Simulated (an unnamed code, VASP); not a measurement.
## Two plane-wave programs on SiC

```
Si C
1.0
     3.10676    0.00000    0.00000
    -1.55338    2.65827    0.00000
     0.00000    0.00000    5.04338
Si C
2 2
Cartesian
  0.0000 1.7717 -0.0034
  1.5534 0.8866 2.5183
  0.0000 1.7666 1.8947
  1.5534 0.8917 4.4164
```

Change from the starting cell: strained cell.

Alike in both runs: functional PBEsol; k mesh 8 × 8 × 6; occupations gaussian, width 0.02 eV; no spin polarisation.

The unnamed code relaxed the structure, and its values are those at the end. VASP's run is a single point on that final structure, the one shown.

```csv
,VASP,unnamed code
version,VASP 6.6.1,unnamed code
potentials or method,"VASP PAW PBE potentials, release 64 (Si, C)","scalar-relativistic, plane waves, PAW"
plane-wave cutoff (eV),600,420
valence electrons in the cell,16,16
```

|  | VASP | unnamed code | unnamed code less VASP |
| --- | --- | --- | --- |
| gap on the k mesh at the Fermi level (eV) | 2.34 | 2.35 | +0.010 |
| least direct gap on the mesh (eV) | 3.75 | 3.76 | +0.010 |
| pressure (GPa) | -1.3 | -1.5 | -0.21 |

VASP's potentials were made for PBE, not for PBEsol, and the unnamed code warns of the same on its side. The unnamed code's warnings: stress scf threshold loose.

Time and hardware:

- unnamed code: 2.3 s of wall time on 8 threads of an AMD EPYC 7R43 (Zen 3), started by `dft run input.yaml --threads 8 --pin off --max-ram 22528MiB --backend cpu --events-out ev --progress --plain --runs-dir out`.

Each time is that of a single run on a host shared with other jobs, which can slow it. The unnamed code's time covers its whole relaxation, of 3 steps. The unnamed code was a development build.
